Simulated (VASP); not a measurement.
# Ge (P42_12) in VASP: notebook

Ge is run at these levels: PBE; tasks: relaxation of cell and atoms, single point.

Everything below comes from runs of VASP 6.6.1. Logs are shortened: lines on timing, memory, paths and dates and some standing lists are left out, and cuts for length are marked.

## (1) The cell of the first run

It takes space group P42_12 (No. 90, tetragonal). Conventional cell: a = 6.841 Å, b = 6.841 Å, c = 5.638 Å, α = 90.00°, β = 90.00°, γ = 90.00°. Ge (site symmetry 1) has 6 Ge at 2.53 to 3.34 Å within 3.4 Å. Ge (site symmetry 222) has 4 Ge at 2.53 Å within 3.3 Å.

The cell was generated, and may not be a known phase.

## (2) Relaxation of cell and atoms, PBE

INCAR

```
ALGO     = Normal         # electronic algorithm
EDIFF    = 1E-6           # SCF threshold, eV
EDIFFG   = -0.01          # ionic threshold
ENCUT    = 600            # plane-wave cutoff, eV
GGA      = PE             # functional
IBRION   = 2              # ionic algorithm
ISIF     = 3              # what is computed and relaxed
ISMEAR   = 0              # smearing method
KPAR     = 4            
LASPH    = True           # aspherical terms in the spheres
LCHARG   = False          # write CHGCAR
LREAL    = False          # projectors in reciprocal space
LWAVE    = False          # write WAVECAR
NELM     = 100            # most SCF steps
NSW      = 100            # ionic steps
PREC     = Accurate       # precision mode
SIGMA    = 0.01           # smearing width, eV
```

KPOINTS

```
k-points
0
Gamma
  6 6 6
```

POSCAR

```
Ge
1.0
    6.8409472047      0.0000000000      0.0000000000
    0.0000000000      6.8409472047      0.0000000000
    0.0000000000      0.0000000000      5.6380006291
Ge
10
Direct
    0.0487364767      0.7608631182      0.3366592660
    0.9512635233      0.2391368818      0.3366592660
    0.7391368818      0.5487364767      0.3366592660
    0.2608631182      0.4512635233      0.3366592660
    0.4512635233      0.2608631182      0.6633407340
    0.5487364767      0.7391368818      0.6633407340
    0.7608631182      0.0487364767      0.6633407340
    0.2391368818      0.9512635233      0.6633407340
    0.0000000000      0.0000000000      0.0000000000
    0.5000000000      0.5000000000      0.0000000000
```

Potentials or basis: VASP PAW PBE potentials, release 64 (Ge_d).

On the command line:

```
> cat potpaw_PBE.64/Ge_d/POTCAR > POTCAR
> mpirun -np 4 vasp_std > vasp.out
```

OUTCAR:

```text
EDIFF = 1E-6
   EDIFFG = -0.01
   ENCUT = 600
   GGA = PE
   IBRION = 2
   ISIF = 3
   ISMEAR = 0
   LASPH = True
   LREAL = False
   NELM = 100
   NSW = 100
   PREC = Accurate

 ion  position               nearest neighbor table
   1  0.049  0.761  0.337-   9 2.53   4 2.57   3 2.57   8 2.60
   2  0.951  0.239  0.337-   9 2.53   4 2.57   3 2.57   7 2.60
   3  0.739  0.549  0.337-  10 2.53   2 2.57   1 2.57   6 2.60
   4  0.261  0.451  0.337-  10 2.53   2 2.57   1 2.57   5 2.60
   5  0.451  0.261  0.663-  10 2.53   8 2.57   7 2.57   4 2.60
   6  0.549  0.739  0.663-  10 2.53   8 2.57   7 2.57   3 2.60
   7  0.761  0.049  0.663-   9 2.53   6 2.57   5 2.57   2 2.60
   8  0.239  0.951  0.663-   9 2.53   6 2.57   5 2.57   1 2.60
   9  0.000  0.000  0.000-   1 2.53   2 2.53   7 2.53   8 2.53
  10  0.500  0.500  0.000-   3 2.53   4 2.53   5 2.53   6 2.53

  LATTYP: Found a simple tetragonal cell.
 ALAT       =     6.8409472047
 C/A-ratio  =     0.8241549687

  Lattice vectors:

 A1 = (   6.8409472047,   0.0000000000,   0.0000000000)
 A2 = (   0.0000000000,   6.8409472047,   0.0000000000)
 A3 = (   0.0000000000,   0.0000000000,   5.6380006291)

Analysis of symmetry for initial positions (statically):
=====================================================================
 Subroutine PRICEL returns:
 Original cell was already a primitive cell.

 Routine SETGRP: Setting up the symmetry group for a
 simple tetragonal supercell.

 Subroutine GETGRP returns: Found  8 space group operations
 (whereof  4 operations were pure point group operations)
 out of a pool of 16 trial point group operations.

The static configuration has the point symmetry D_2 .
 The point group associated with its full space group is D_4 .

Analysis of symmetry for dynamics (positions and initial velocities):
=====================================================================
 Subroutine PRICEL returns:
 Original cell was already a primitive cell.

 Routine SETGRP: Setting up the symmetry group for a
 simple tetragonal supercell.

 Subroutine GETGRP returns: Found  8 space group operations
 (whereof  4 operations were pure point group operations)
 out of a pool of 16 trial point group operations.

The dynamic configuration has the point symmetry D_2 .
 The point group associated with its full space group is D_4 .

 Subroutine INISYM returns: Found  8 space group operations
 (whereof  4 operations are pure point group operations),
 and found     1 'primitive' translations

----------------------------------------------------------------------------------------

                                     Primitive cell

  volume of cell :     263.8503

  direct lattice vectors                    reciprocal lattice vectors
     6.840947205  0.000000000  0.000000000     0.146178588  0.000000000  0.000000000
     0.000000000  6.840947205  0.000000000     0.000000000  0.146178588  0.000000000
     0.000000000  0.000000000  5.638000629     0.000000000  0.000000000  0.177367841

  length of vectors
     6.840947205  6.840947205  5.638000629     0.146178588  0.146178588  0.177367841

  position of ions in fractional coordinates (direct lattice)
     0.048736477  0.760863118  0.336659266
     0.951263523  0.239136882  0.336659266
     0.739136882  0.548736477  0.336659266
     0.260863118  0.451263523  0.336659266
     0.451263523  0.260863118  0.663340734
     0.548736477  0.739136882  0.663340734
     0.760863118  0.048736477  0.663340734
     0.239136882  0.951263523  0.663340734
     0.000000000  0.000000000  0.000000000
     0.500000000  0.500000000  0.000000000

  ion indices of the primitive-cell ions
   primitive index   ion index
                 1           1
                 2           2
                 3           3
                 4           4
                 5           5
                 6           6
                 7           7
                 8           8
                 9           9
                10          10

----------------------------------------------------------------------------------------

 KPOINTS: k-points

Automatic generation of k-mesh.
 Grid dimensions read from file:
 generate k-points for:    6    6    6

 Generating k-lattice:

  Cartesian coordinates                     Fractional coordinates (reciprocal lattice)
     0.024363098  0.000000000  0.000000000     0.166666667  0.000000000  0.000000000
     0.000000000  0.024363098  0.000000000     0.000000000  0.166666667  0.000000000
     0.000000000  0.000000000  0.029561307     0.000000000  0.000000000  0.166666667

  Length of vectors
     0.024363098  0.024363098  0.029561307

  Shift w.r.t. Gamma in fractional coordinates (k-lattice)
     0.000000000  0.000000000  0.000000000

 Subroutine IBZKPT returns following result:
 ===========================================

 Found     40 irreducible k-points:

 Following reciprocal coordinates:
            Coordinates               Weight
  0.000000  0.000000  0.000000      1.000000
  0.166667  0.000000  0.000000      4.000000
  0.333333  0.000000  0.000000      4.000000
  0.500000  0.000000  0.000000      2.000000
  0.166667  0.166667  0.000000      4.000000
  0.333333  0.166667  0.000000      8.000000
[... 16 lines left out ...]
  0.333333  0.000000  0.333333      8.000000
  0.500000  0.000000  0.333333      4.000000
 [... further k-points ...]
   k-points           NKPTS =     40   k-points in BZ     NKDIM =     40   number of bands    NBANDS=     84
   number of dos      NEDOS =    301   number of ions     NIONS =     10
   total plane-waves  NPLWV = 150528
   dimension x,y,z NGX =    56 NGY =   56 NGZ =   48
   dimension x,y,z NGXF=   112 NGYF=  112 NGZF=   96
   ions per type =              10
   NGX,Y,Z   is equivalent  to a cutoff of  13.61, 13.61, 14.15 a.u.
   NGXF,Y,Z  is equivalent  to a cutoff of  27.22, 27.22, 28.31 a.u.
 SYSTEM =  unknown system
   PREC   = accura    normal or accurate (medium, high low for compatibility)
   ISTART =      0    job   : 0-new  1-cont  2-samecut
   ICHARG =      2    charge: 1-file 2-atom 10-const
   ISPIN  =      1    spin polarized calculation?
   LNONCOLLINEAR =      F non collinear calculations
   LSORBIT =      F    spin-orbit coupling
   LASPH  =      T    aspherical Exc in radial PAW
   ENCUT  =  600.0 eV  44.10 Ry    6.64 a.u.  13.66 13.66 11.26*2*pi/ulx,y,z
   NELM   =    100;   NELMIN=  2; NELMDL= -5     # of ELM steps
   EDIFF  = 0.1E-05   stopping-criterion for ELM
   LREAL  =      F    real-space projection
   EDIFFG = -.1E-01   stopping-criterion for IOM
   NSW    =    100    number of steps for IOM
   IBRION =      2    ionic relax: 0-MD 1-quasi-New 2-CG
   NFREE  =      1    steps in history (QN), initial steepest desc. (CG)
   ISIF   =      3    stress and relaxation
   ISYM   =      2    0-nonsym 1-usesym 2-fastsym
   POTIM  = 0.5000    time-step for ionic-motion
   TEBEG  =    0.0;   TEEND  =   0.0 temperature during run
   PSTRESS=    0.0 pullay stress
   NELECT =     140.0000    total number of electrons
   NUPDOWN=      -1.0000    fix difference up-down
   EMIN   =  10.00;   EMAX   =-10.00  energy-range for DOS
   EFERMI =   0.00;   METHOD = LEGACY
   ISMEAR =     0;   SIGMA  =   0.01  broadening in eV -4-tet -1-fermi 0-gaus
   EFERMI_NEDOS =   21; number of points for ismear=-14 and -15
   IALGO  =     38    algorithm
   IMIX   =      4    mixing-type and parameters
     AMIX     =   0.40;   BMIX     =  1.00
     AMIX_MAG =   1.60;   BMIX_MAG =  1.00
  volume/ion in A,a.u.               =      26.39       178.05
  Fermi-wavevector in a.u.,A,eV,Ry     =   1.325353  2.504554 23.899466  1.756561
  Thomas-Fermi vector in A             =   2.454820
   LORBIT       =      0    0 simple, 1 ext, 2 COOP (PROOUT), +10 PAW based schemes
   GGA     = PE    functional components
   LHFCALC =     F    Hartree Fock is set to
   AEXX    =    0.0000 exact exchange contribution
   IVDW    =     0    specifies the selected vdW correction
   LEPSILON=     F    determine dielectric tensor
   LRPA    =     F    only Hartree local field effects (RPA)
 conjugate gradient relaxation of ions
 non-spin polarized calculation
 Gauss-broadening in eV      SIGMA  =   0.01
  energy-cutoff  :      600.00
  volume of cell :      263.85
 maximum number of plane-waves:      8863
 NGX is ok and might be reduce to    56

--------------------------------------- Ionic step        1  -------------------------------------------

 number of electron     140.0000006 magnetization

 Free energy of the ion-electron system (eV)
  ---------------------------------------------------
  ext. energy  EPLUGINS =         0.00000000
  ---------------------------------------------------
  free energy    TOTEN  =       -41.84983430 eV

  energy without entropy =      -41.84982429  energy(sigma->0) =      -41.84982929

------------------------ aborting loop because EDIFF is reached ----------------------------------------

  FORCE on cell =-STRESS in cart. coord.  units (eV):
  Direction    XX          YY          ZZ          XY          YZ          ZX
  --------------------------------------------------------------------------------------
  -------------------------------------------------------------------------------------
  Total       -0.2812943     -0.2812943     -0.1469754     -0.0000000      0.0000000      0.0000000
  in kB       -1.7081023     -1.7081023     -0.8924782     -0.0000000      0.0000000      0.0000000
  external PRESSURE =      -1.4362276 kB  Pullay stress =       0.0000000 kB
[... 113 lines left out ...]
  FREE ENERGIE OF THE ION-ELECTRON SYSTEM (eV)
  ---------------------------------------------------
  free  energy   TOTEN  =       -41.8505163070 eV

  energy  without entropy=      -41.8505108541  energy(sigma->0) =      -41.85051358

[... ionic steps 4 to 16 ...]

--------------------------------------- Ionic step       17  -------------------------------------------

 number of electron     140.0000076 magnetization

------------------------ aborting loop because EDIFF is reached ----------------------------------------
[... 83 lines left out ...]
--------------------------------------- Ionic step       19  -------------------------------------------

 number of electron     140.0000079 magnetization

 Free energy of the ion-electron system (eV)
  ---------------------------------------------------
  ext. energy  EPLUGINS =         0.00000000
  ---------------------------------------------------
  free energy    TOTEN  =       -41.85275018 eV

  energy without entropy =      -41.85275004  energy(sigma->0) =      -41.85275011

 E-fermi :   3.7176     XC(G=0):  -9.1130

 val. band max:        3.6917289733   @ k =   0.0000   0.0000   0.3333
 cond. band min:       3.7458613313   @ k =   0.3333   0.3333   0.1667
 fundamental gap:      0.0541323580
 Fermi energy:         3.7175864920

 k-point     1 :       0.0000    0.0000    0.0000
  band No.  band energies     occupation
      1     -21.1400      2.00000
      2     -21.1034      2.00000
      3     -21.1030      2.00000
      4     -21.1030      2.00000
      5     -21.1014      2.00000
      6     -21.0760      2.00000
[... 2029 lines left out ...]
     81       8.0087      0.00000
     82       8.0087      0.00000

 [... further k-points ...]

 [bands above 82 left out]

------------------------ aborting loop because EDIFF is reached ----------------------------------------

  FORCE on cell =-STRESS in cart. coord.  units (eV):
  Direction    XX          YY          ZZ          XY          YZ          ZX
  --------------------------------------------------------------------------------------
  -------------------------------------------------------------------------------------
  Total       -0.0503537     -0.0503537     -0.0366373      0.0000000      0.0000000      0.0000000
  in kB       -0.3066654     -0.3066654     -0.2231295      0.0000000      0.0000000      0.0000000
  external PRESSURE =      -0.2788201 kB  Pullay stress =       0.0000000 kB
[... 25 lines left out ...]
  FREE ENERGIE OF THE ION-ELECTRON SYSTEM (eV)
  ---------------------------------------------------
  free  energy   TOTEN  =       -41.8527501778 eV

  energy  without entropy=      -41.8527500419  energy(sigma->0) =      -41.85275011

 reached required accuracy - stopping structural energy minimisation
```

It took 47 min on 4 MPI ranks of Intel Xeon Platinum 8488C (Sapphire Rapids), shared host; peak memory 0.9 GiB.

What came out:

* Free energy: -41.8528 eV
* Relaxed volume: 26.31 Å³/atom
* Relaxed cell: a = 6.825 Å, b = 6.825 Å, c = 5.647 Å, α = 90.00°, β = 90.00°, γ = 90.00°
* Space group after relaxing (to 0.1 Å): P42_12 (No. 90)
* Energy gained by relaxing: 0.3 meV/atom
* Ionic steps: 19
* Pressure after relaxing: 0.0 GPa
* Largest force after relaxing: 0.008 eV/Å
* Band gap on the k mesh: 0.05 eV (least direct gap 0.08 eV)

Forces in eV/Å, atoms in the order of the input:
```
Ge   0.002  0.007 -0.002
Ge  -0.002 -0.007 -0.002
Ge  -0.007  0.002 -0.002
Ge   0.007 -0.002 -0.002
Ge  -0.002  0.007  0.002
Ge   0.002 -0.007  0.002
Ge   0.007  0.002  0.002
Ge  -0.007 -0.002  0.002
Ge   0.000  0.000  0.000
Ge   0.000  0.000  0.000
```

The path:
```tsv
step	energy change (eV)	largest force (eV/Å)	pressure (GPa)	volume (Å³)
1	0.0000	0.0233	-0.14	263.85
2	-0.0007	0.0176	0.00	262.95
3	-0.0007	0.0182	-0.02	262.85
4	-0.0007	0.0182	0.03	262.66
5	-0.0007	0.0211	-0.02	262.69
6	-0.0008	0.0170	0.08	262.62
7	-0.0009	0.0160	0.11	262.53
8	-0.0011	0.0159	0.17	262.36
9	-0.0011	0.0167	0.07	262.38
10	-0.0012	0.0172	0.02	262.44
11	-0.0014	0.0179	0.10	262.55
12	-0.0017	0.0190	0.07	262.77
13	-0.0019	0.0230	-0.02	263.21
14	-0.0022	0.0160	-0.05	263.26
15	-0.0026	0.0102	-0.04	263.42
16	-0.0026	0.0188	-0.08	263.48
17	-0.0028	0.0191	-0.03	263.23
18	-0.0028	0.0193	0.02	263.06
19	-0.0029	0.0078	-0.03	263.07
```

Final structure:
```xyz
10
Lattice="6.8255 0.0000 0.0000 0.0000 6.8255 0.0000 0.0000 0.0000 5.6469" Properties=species:S:1:pos:R:3 pbc="T T T"
Ge    0.3563    5.1876    1.8942
Ge    6.4692    1.6379    1.8942
Ge    5.0507    3.7690    1.8942
Ge    1.7748    3.0565    1.8942
Ge    3.0565    1.7748    3.7528
Ge    3.7690    5.0507    3.7528
Ge    5.1876    0.3563    3.7528
Ge    1.6379    6.4692    3.7528
Ge    0.0000    0.0000    0.0000
Ge    3.4127    3.4127    0.0000
```

Levels at points of the mesh, in eV from the valence-band top:
```
           k point  band 68  band 69  band 70  band 71  band 72  band 73
(0.00, 0.00, 0.00)    -0.57    -0.45    -0.45     0.68     0.68     0.72
(0.50, 0.00, 0.00)    -1.83    -1.06    -1.06     0.27     0.27     0.55
(0.50, 0.50, 0.00)    -2.50    -0.85    -0.85     0.84     0.84     1.47
(0.00, 0.00, 0.50)    -0.81    -0.42    -0.26     0.31     0.31     0.94
(0.50, 0.00, 0.50)    -1.10    -0.14    -0.14     0.68     0.68     0.83
(0.50, 0.50, 0.50)    -1.33    -0.53    -0.53     0.78     0.78     0.94
```

A k mesh can miss the band edges.

## (3) Single point, PBE

INCAR

```
  PREC = Accurate
  ENCUT = 520
  EDIFF = 1E-6
  ISMEAR = 0
  SIGMA = 0.1
  LREAL = False
  LASPH = True
  NELM = 100
  ALGO = Normal
  ISIF = 2
  LWAVE = False
  LCHARG = False
  GGA = PE
  NBANDS = 81
```

KPOINTS

```
regular mesh
0
Gamma
  4 4 4
```

POSCAR is that of step 2.

Potentials or basis: VASP PAW PBE potentials, release 64 (Ge_d).

On the command line:

```
> cat potpaw_PBE.64/Ge_d/POTCAR > POTCAR
> mpirun -np 1 vasp_std > vasp.out
```

OUTCAR:

```text
PREC = Accurate
   ENCUT = 520
   EDIFF = 1E-6
   ISMEAR = 0
   LREAL = False
   LASPH = True
   NELM = 100
   ISIF = 2
   GGA = PE

 ion  position               nearest neighbor table
   1  0.049  0.761  0.337-   9 2.53   4 2.57   3 2.57   8 2.60
   2  0.951  0.239  0.337-   9 2.53   4 2.57   3 2.57   7 2.60
   3  0.739  0.549  0.337-  10 2.53   2 2.57   1 2.57   6 2.60
   4  0.261  0.451  0.337-  10 2.53   2 2.57   1 2.57   5 2.60
   5  0.451  0.261  0.663-  10 2.53   8 2.57   7 2.57   4 2.60
[... 1727 lines left out ...]
  Total       -0.3597615     -0.3597615     -0.1440750      0.0000000      0.0000000      0.0000000
  in kB       -2.1845787     -2.1845787     -0.8748664      0.0000000      0.0000000      0.0000000
  external PRESSURE =      -1.7480080 kB  Pullay stress =       0.0000000 kB

 VOLUME and BASIS-vectors are now :
 -----------------------------------------------------------------------------
  energy-cutoff  :      520.00
  volume of cell :      263.85
      direct lattice vectors                 reciprocal lattice vectors
     6.840947205  0.000000000  0.000000000     0.146178588  0.000000000  0.000000000
     0.000000000  6.840947205  0.000000000     0.000000000  0.146178588  0.000000000
     0.000000000  0.000000000  5.638000629     0.000000000  0.000000000  0.177367841

 POSITION                                       TOTAL-FORCE (eV/Angst)
 -----------------------------------------------------------------------------------
      0.33340      5.20502      1.89809         0.012913      0.014610     -0.002164
      6.50754      1.63592      1.89809        -0.012913     -0.014610     -0.002164
      5.05640      3.75388      1.89809        -0.014610      0.012913     -0.002164
      1.78455      3.08707      1.89809         0.014610     -0.012913     -0.002164
      3.08707      1.78455      3.73992        -0.012913      0.014610      0.002164
      3.75388      5.05640      3.73992         0.012913     -0.014610      0.002164
      5.20502      0.33340      3.73992         0.014610      0.012913      0.002164
      1.63592      6.50754      3.73992        -0.014610     -0.012913      0.002164
      0.00000      0.00000      0.00000         0.000000      0.000000      0.000000
      3.42047      3.42047      0.00000         0.000000      0.000000      0.000000
 -----------------------------------------------------------------------------------
    total drift:                                0.000000     -0.000000     -0.000000

  FREE ENERGIE OF THE ION-ELECTRON SYSTEM (eV)
  ---------------------------------------------------
  free  energy   TOTEN  =       -41.8344185368 eV

  energy  without entropy=      -41.8293584063  energy(sigma->0) =      -41.83188847
```

stdout:

```text
POSCAR found type information on POSCAR Ge
 POSCAR found :  1 types and      10 ions
 scaLAPACK will be used
 LDA part: xc-table for (Slater+PW92), standard interpolation
 POSCAR, INCAR and KPOINTS ok, starting setup
 FFT: planning ... GRIDC
 FFT: planning ... GRID_SOFT
 FFT: planning ... GRID
 WAVECAR not read
 entering main loop
```

It took 7.8 min on 1 thread of Intel Xeon (Emerald Rapids), shared host; peak memory 0.48 GiB.

Results:

* Free energy: -41.8344 eV
* Pressure: -0.2 GPa
* Largest force: 0.020 eV/Å
* Band gap on the k mesh: 0.15 eV (least direct gap 0.36 eV)

Forces in eV/Å, atoms in the order of the input:
```
Ge   0.013  0.015 -0.002
Ge  -0.013 -0.015 -0.002
Ge  -0.015  0.013 -0.002
Ge   0.015 -0.013 -0.002
Ge  -0.013  0.015  0.002
Ge   0.013 -0.015  0.002
Ge   0.015  0.013  0.002
Ge  -0.015 -0.013  0.002
Ge   0.000  0.000  0.000
Ge   0.000  0.000  0.000
```

Stress tensor (GPa, compression positive):
```
-0.22  0.00  0.00
 0.00 -0.22  0.00
 0.00  0.00 -0.09
```
